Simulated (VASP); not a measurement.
Here is a VASP 6.6.1 calculation.

INCAR

```
PREC = Accurate
ENCUT = 520
EDIFF = 1E-6
ISMEAR = -1
SIGMA = 0.1
LREAL = False
LASPH = True
NELM = 80
ALGO = Normal
ISIF = 2
LWAVE = False
LCHARG = False
GGA = RE
NBANDS = 54
```

Contents of KPOINTS:

```
Automatic mesh
0
Gamma
  6 6 6
```

POSCAR

```
Cu
1.0
    4.6547550904      0.0000000000      0.0000000000
    0.0000000000      4.6547550904      0.0000000000
    0.0000000000      0.0000000000      4.6547550904
Cu
8
Direct
    1.0000000000      1.0000000000      0.0000000000
    0.5000000000      0.5000000000      0.5000000000
    0.2500000000      0.0000000000      0.5000000000
    0.7500000000      0.0000000000      0.5000000000
    0.5000000000      0.2500000000      0.0000000000
    0.5000000000      0.7500000000      0.0000000000
    0.0000000000      0.5000000000      0.2500000000
    0.0000000000      0.5000000000      0.7500000000
```

Potentials or basis: VASP PAW PBE potentials, release 64 (Cu).

The run is started by

```bash
$ cat potpaw_PBE.64/Cu/POTCAR > POTCAR
$ mpirun -np 1 vasp_std > vasp.out
```

Q: What does it give for the pressure?

A: 0.6 GPa.

Q: Estimate the band gap on the k mesh.

A: Zero (bands 44 and 45 overlap by 1.77 eV).

Caveat: the PAW data sets were made with another functional, which shifts forces and pressure a little.

Time and hardware: the revPBE single point behind this (8 atoms in its input) took 62 s (wall time) on one MPI rank of Intel Xeon Platinum 8488C (Sapphire Rapids). The host was shared with other jobs, which can slow a run.
